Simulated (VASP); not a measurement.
The system is Mn3ZnN.

```
Mn Zn N
1.0
     3.88135    0.00000    0.00000
     0.00000    3.88135    0.00000
     0.00000    0.00000    3.88135
Mn Zn N
3 1 1
Direct
  0.00000 0.50000 0.50000
  0.50000 0.00000 0.50000
  0.50000 0.50000 0.00000
  0.00000 0.00000 0.00000
  0.50000 0.50000 0.50000
```

Base run:

```yaml
Program: VASP 6.6.1
Functional: r2SCAN
Potentials_or_basis: VASP PAW PBE potentials, release 64 (Mn_pv, Zn, N)
Cutoff: 660 eV
k_mesh: 5 × 5 × 5
Occupations: fermi-dirac, width 0.1 eV
Spin: no spin polarisation
Hubbard_terms: Mn d U = 2.0 eV
```

Its results: band gap on the k mesh zero (bands 28 and 29 overlap by 0.32 eV); pressure -21.9 GPa.

The run is repeated on the same cell with these changes: hubbard terms from Mn d U = 2.0 eV to none. What comes out?

Band gap on the k mesh zero (bands 28 and 29 overlap by 0.23 eV); pressure -24.8 GPa.

Caveats: the cell stands under tension; the PAW data sets were made with another functional, which shifts forces and pressure a little; the run has no spin polarisation; U without spin polarisation on a metal has little footing (at least some runs).

Wall time of the runs with 5 atoms in the input: r2SCAN+U single point, 4 min; r2SCAN single point, 4.1 min. They ran on one MPI rank of Intel Xeon (Emerald Rapids). Launch command: `mpirun -np 1 vasp_std > vasp.out`. This isn't a like-for-like benchmark. The hosts were shared with other jobs.
